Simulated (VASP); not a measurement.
Wanted: the native input for a VASP 6.6.1 run.

- Task: relaxation of cell and atoms
- Functional: LDA
- Potentials or basis: VASP PAW LDA potentials, release 64 (Sn_d, O, Se)
- Cutoff: 700 eV
- k mesh: 12 × 12 × 1
- Occupations: fermi-dirac, width 0.02 eV
- Spin: no spin polarisation
- Dipole correction: yes
- Further INCAR settings: ALGO = Normal; EDIFF = 1e-07; NELMDL = -8; IBRION = 2; EDIFFG = -0.005; NSW = 80; ISIF = 3

The structure of SnSeO lies in POSCAR:

```
SnSeO
1.0
    3.5498953373      0.0000000000      0.0000000000
   -1.7749476687      3.0742995429      0.0000000000
    0.0000000000      0.0000000000     29.2993396888
Sn O Se
1 1 1
Direct
    0.0000000000      0.0000000000      0.3159433957
    0.3333333333      0.6666666667      0.3469788418
    0.6666666667      0.3333333333      0.2586002366
```

One way to write it, as run:

INCAR

```
PREC = Accurate
ENCUT = 700
EDIFF = 1E-7
ISMEAR = -1
SIGMA = 0.02
LREAL = F
LASPH = T
NELM = 120
ALGO = Normal
ISIF = 3
LWAVE = F
LCHARG = F
LDIPOL = T
IDIPOL = 3
DIPOL = 0.5 0.5 0.307
GGA = CA
IBRION = 2
NSW = 80
EDIFFG = -0.005
GGA_COMPAT = F
NELMIN = 4
NELMDL = -8
LATTICE_CONSTRAINTS = .TRUE. .TRUE. .FALSE.
```

KPOINTS

```
Automatic mesh
0
Gamma
  12 12 1
```

Potentials or basis: VASP PAW LDA potentials, release 64 (Sn_d, O, Se).

Launch:

```sh
$ cat potpaw_LDA.64/Sn_d/POTCAR potpaw_LDA.64/O/POTCAR potpaw_LDA.64/Se/POTCAR > POTCAR
$ mpirun -np 1 vasp_std > vasp.out
```

Results of the run:

```yaml
Relaxed_cell: a = 3.456 Å, b = 3.456 Å, c = 29.299 Å, α = 90.00°, β = 90.00°, γ = 120.00°
Space_group_after_relaxing_to_0.1_Å: P3m1 (No. 156)
Energy_gained_by_relaxing: 20.6 meV/atom
Ionic_steps: 14
Largest_force_after_relaxing: 0.003 eV/Å
Band_gap_on_the_k_mesh: zero (bands 13 and 14 overlap by 0.11 eV)
```

Caveat: the relaxation moved the vacuum too, so the length across it says nothing of the material; spin-orbit coupling is left out, which moves the levels of the heavy elements.

Run time: 20 min on 1 thread of AMD EPYC 9R45 96-Core Processor (Zen 5) (shared host), peak memory 0.57 GiB.
